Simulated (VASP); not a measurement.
A run of VASP 6.6.1:

File INCAR:

```
PREC = Accurate
ENCUT = 400
EDIFF = 1E-6
ISMEAR = 0
SIGMA = 0.03
LREAL = F
LASPH = T
NELM = 120
ALGO = Normal
ISIF = 2
LWAVE = F
LCHARG = F
LDIPOL = T
IDIPOL = 3
DIPOL = 0.5 0.5 0.277
NBANDS = 32
GGA_COMPAT = F
NELMDL = -8
```

KPOINTS

```
regular mesh
0
Gamma
  12 12 1
```

Contents of POSCAR:

```
Bi2Te3
1.0
    4.3121054076      0.0000000000      0.0000000000
   -2.1560527038      3.7343928268      0.0000000000
    0.0000000000      0.0000000000     38.9599999965
Te Bi
3 2
Direct
    0.6666666667      0.3333333333      0.1813254137
    0.0000000000      0.0000000000      0.2769507187
    0.3333333333      0.6666666667      0.3725760237
    0.3333333333      0.6666666667      0.2251312617
    0.6666666667      0.3333333333      0.3287701757
```

Potentials or basis: VASP PAW LDA potentials, release 64 (Te, Bi_d).

Run with:

```console
$ cat potpaw_LDA.64/Te/POTCAR potpaw_LDA.64/Bi_d/POTCAR > POTCAR
$ mpirun -np 1 vasp_std > vasp.out
```

Hardware: 1 thread of Intel(R) Xeon(R) Platinum 8259CL CPU @ 2.50GHz (Skylake/Cascade Lake), with other jobs on the host.

Q: How long does it take, and how much memory?

A: It took 7.6 min on 1 thread of Intel(R) Xeon(R) Platinum 8259CL CPU @ 2.50GHz (Skylake/Cascade Lake), on a shared host, peak memory 0.49 GiB. Counts: scf iterations 26, k points 19.
